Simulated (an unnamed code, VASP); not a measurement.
**One calculation of AlIr, two programs**

```xyz
2
Lattice="0.0000 2.5251 2.5251 2.5251 0.0000 2.5251 2.5251 2.5251 0.0000" Properties=species:S:1:pos:R:3 pbc="T T T"
Al    2.5251    2.5251    2.5251
Ir    0.0000    0.0000    0.0000
```

Alike in both runs: task relaxation of cell and atoms; functional PBE; k mesh 12 × 12 × 12; occupations gaussian, width 0.02 eV; no spin polarisation.

|  | VASP | unnamed code |
| --- | --- | --- |
| version | VASP 6.6.1 | unnamed code |
| potentials or method | VASP PAW PBE potentials, release 64 (Al, Ir) | scalar-relativistic, plane waves, PAW |
| plane-wave cutoff (eV) | 500 | 420 |
| valence electrons in the cell | 12 | 20 |

|  | VASP | unnamed code | unnamed code less VASP |
| --- | --- | --- | --- |
| gap on the k mesh at the Fermi level, each at its own relaxed structure (eV) | none | none | - |
| relaxed volume (Å³/atom) | 16.11 | 16.10 | -0.014 |
| relaxed length of the cell vector where the two differ most in proportion (Å) | 3.572 | 3.571 | -0.0010 |

A gap of «none» marks a metal or a gap that the smearing closes. VASP's potentials hold 12 valence electrons a cell and the unnamed code's 20, so a difference there can come from the potentials and not from the codes.

Neither program's run includes spin-orbit coupling.

Run times:

- unnamed code: 11 s of wall time on 1 thread of an Intel Xeon at 2.5 GHz (Skylake/Cascade Lake), started by `dft run input.yaml --threads 1 --pin off --max-ram 2560MiB --backend cpu --events-out ev --progress --plain --runs-dir out`.

Each time is that of a single run on a shared host, so it is rough. The unnamed code's time covers its whole relaxation, of 2 steps. The unnamed code was a development build.
